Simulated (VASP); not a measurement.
Set up this calculation in VASP 6.6.1, as the native input.

| Item | Value |
| --- | --- |
| Task | single point |
| Functional | PBE |
| Potentials or basis | VASP PAW PBE potentials, release 64 (Eu) |
| Cutoff | 520 eV |
| k mesh | 12 × 12 × 12 |
| Occupations | fermi-dirac, width 0.03 eV |
| Spin | collinear spin, ferromagnetic start |
| Starting moments | [7.0] μB |
| Dipole correction | no |
| Further INCAR settings | ALGO = Normal; EDIFF = 1e-07; NBANDS = 18 |

The structure of Eu lies in POSCAR:

```
Eu
1.0
    0.0000000000      2.7047644188      2.7047644188
    2.7047644188      0.0000000000      2.7047644188
    2.7047644188      2.7047644188      0.0000000000
Eu
1
Direct
    0.0000000000      0.0000000000      0.0000000000
```

This cell differs from its parent crystal: volume scaled by 0.96.

The input as run:

INCAR

```
PREC = Accurate ; ENCUT = 520
EDIFF = 1E-7 ; ISMEAR = -1
SIGMA = 0.03 ; LREAL = F
LASPH = T ; NELM = 150
ALGO = Normal ; ISIF = 2
LWAVE = F ; LCHARG = F
ISPIN = 2 ; MAGMOM = 7
LORBIT = 11 ; LMAXMIX = 6
GGA = PE ; NBANDS = 18
```

KPOINTS

```
Automatic mesh
0
Gamma
  12 12 12
```

Potentials or basis: VASP PAW PBE potentials, release 64 (Eu).

Launch:

```sh
$ cat potpaw_PBE.64/Eu/POTCAR > POTCAR
$ mpirun -np 1 vasp_std > vasp.out
```

It gave:

The pressure is 0.5 GPa. The net moment is 7.54 μB per cell, the site moments are Eu +6.74 μB and the valence electrons inside the program's atomic spheres are Eu 14.75.

Wall time 2.2 min on 1 thread of Intel(R) Xeon(R) Platinum 8259CL CPU @ 2.50GHz (Skylake/Cascade Lake), with other jobs on the host, peak memory 0.24 GiB.
